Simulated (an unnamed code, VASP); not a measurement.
## BiAs2: VASP beside the unnamed code

Contents of INCAR:

```
SYSTEM = BiAs2
PREC = Accurate
ENCUT = 600
EDIFF = 1E-6
ISMEAR = 0
SIGMA = 0.1
LREAL = .FALSE.
LASPH = .TRUE.
NELM = 80
ALGO = Normal
ISIF = 3
LWAVE = .FALSE.
LCHARG = .FALSE.
GGA = PE
IBRION = 2
NSW = 100
EDIFFG = -0.01
```

Contents of KPOINTS:

```
regular mesh
0
G
  8 8 8
  0 0 0
```

The input POSCAR:

```
BiAs2
1.0
    0.0000000000      4.1792064218      4.1792064218
    4.1792064218      0.0000000000      4.1792064218
    4.1792064218      4.1792064218      0.0000000000
Bi As
2 4
Direct
    0.0000000000      0.0000000000      0.0000000000
    0.2500000000      0.2500000000      0.2500000000
    0.6250000000      0.6250000000      0.6250000000
    0.1250000000      0.6250000000      0.6250000000
    0.6250000000      0.6250000000      0.1250000000
    0.6250000000      0.1250000000      0.6250000000
```

Input for the unnamed code:

```yaml
crystal:
  lattice:
    - [0.0, 4.1792064218, 4.1792064218]
    - [4.1792064218, 0.0, 4.1792064218]
    - [4.1792064218, 4.1792064218, 0.0]
  atoms:
    - { symbol: Bi, position: [0.0, 0.0, 0.0] }
    - { symbol: Bi, position: [0.25, 0.25, 0.25] }
    - { symbol: As, position: [0.625, 0.625, 0.625] }
    - { symbol: As, position: [0.125, 0.625, 0.625] }
    - { symbol: As, position: [0.625, 0.625, 0.125] }
    - { symbol: As, position: [0.625, 0.125, 0.625] }
basis:
  ecutwfc: 420
kpoints:
  mp_grid: { grid: [8, 8, 8] }
hamiltonian:
  xc: pbe
scf:
  occupations: { method: gaussian, width: 0.1 }
output:
  forces: true
  stress: true
  eigenvalues: true
relax:
  adjacent_minimum: "off"
  f_tol: 0.01
  max_steps: 80
  cell: { stress_tol: 0.05 }
```

Alike in both runs: task relaxation of cell and atoms; functional PBE; k mesh 8 × 8 × 8; occupations gaussian, width 0.1 eV; no spin polarisation.

|  | VASP | unnamed code |
| --- | --- | --- |
| version | VASP 6.6.1 | unnamed code |
| potentials or method | VASP PAW PBE potentials, release 64 (Bi_d, As) | scalar-relativistic, plane waves, PAW |
| plane-wave cutoff (eV) | 600 | 420 |
| valence electrons in the cell | 50 | 90 |

|  | VASP | unnamed code | unnamed code less VASP |
| --- | --- | --- | --- |
| gap on the k mesh at the Fermi level, each at its own relaxed structure (eV) | none | none | - |
| relaxed volume (Å³/atom) | 23.24 | 23.22 | -0.015 |
| relaxed length of the cell vector where the two differ most in proportion (Å) | 5.820 | 5.819 | -0.0013 |

A gap of «none» marks a metal or a gap that the smearing closes. VASP's potentials hold 50 valence electrons a cell and the unnamed code's 90, so a difference there can come from the potentials and not from the codes.

Spin-orbit coupling is off throughout.

Run times:

- unnamed code: 38 s of wall time on 1 thread of an Intel Xeon 6975P-C (Granite Rapids), started by `dft run input.yaml --threads 1 --pin off --max-ram 2560MiB --backend cpu --events-out ev --progress --plain --runs-dir out`.

Each run was timed once on a shared host, so it is rough. The unnamed code's time covers its whole relaxation, of 5 steps. The unnamed code was a development build. These times show the scale of the cost.
